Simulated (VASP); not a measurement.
CrCuO2, 4 atoms in the cell. The structure is trigonal, space group R3m (No. 160). The conventional cell has a = 3.013 Å, b = 3.013 Å, c = 17.109 Å, α = 90.00°, β = 90.00°, γ = 120.00°. Cr (site symmetry 3m) has 6 O at 2.00 to 2.05 Å within 2.7 Å. Cu (site symmetry 3m) has 2 O at 1.78 to 1.86 Å within 2.4 Å. Within 2.5 Å of O (site symmetry 3m) lie 1 Cu at 1.86 Å and 3 Cr at 2.00 Å. O (site symmetry 3m) has 1 Cu at 1.78 Å and 3 Cr at 2.05 Å within 2.4 Å.  This cell differs from its parent crystal: atom 4 (O) moved 0.08 Å along z.

```yaml
Program: VASP 6.6.1
Task: single point
Functional: PBE
Potentials_or_basis: VASP PAW PBE potentials, release 64 (Cr_pv, Cu, O)
Cutoff: 600 eV
k_mesh: 10 × 10 × 10
Occupations: gaussian, width 0.05 eV
Spin: non-collinear spin, typed start, spin-orbit coupling
Starting_moments: "[[0.0, 0.0, 2.87], [0.0, 0.0, 0.05], [0.0, 0.0, 0.0], [0.0, 0.0, 0.0]] μB"
Dipole_correction: no
Further_INCAR_settings: ALGO = Normal; EDIFF = 1e-06; NBANDS = 49
```

Potentials or basis: VASP PAW PBE potentials, release 64 (Cr_pv, Cu, O).

The run is started by

```sh
$ cat potpaw_PBE.64/Cr_pv/POTCAR potpaw_PBE.64/Cu/POTCAR potpaw_PBE.64/O/POTCAR > POTCAR
$ mpirun -np 4 vasp_ncl > vasp.out
```

Hardware: 4 MPI ranks on Intel(R) Xeon(R) 6975P-C (Granite Rapids), on a shared host.

Question: How long does it take, and how much memory?

Answer: Run time: 25 min on 4 MPI ranks on Intel(R) Xeon(R) 6975P-C (Granite Rapids), on a shared host, peak memory 1.7 GiB a rank. Counts: scf iterations 24, k points 340.
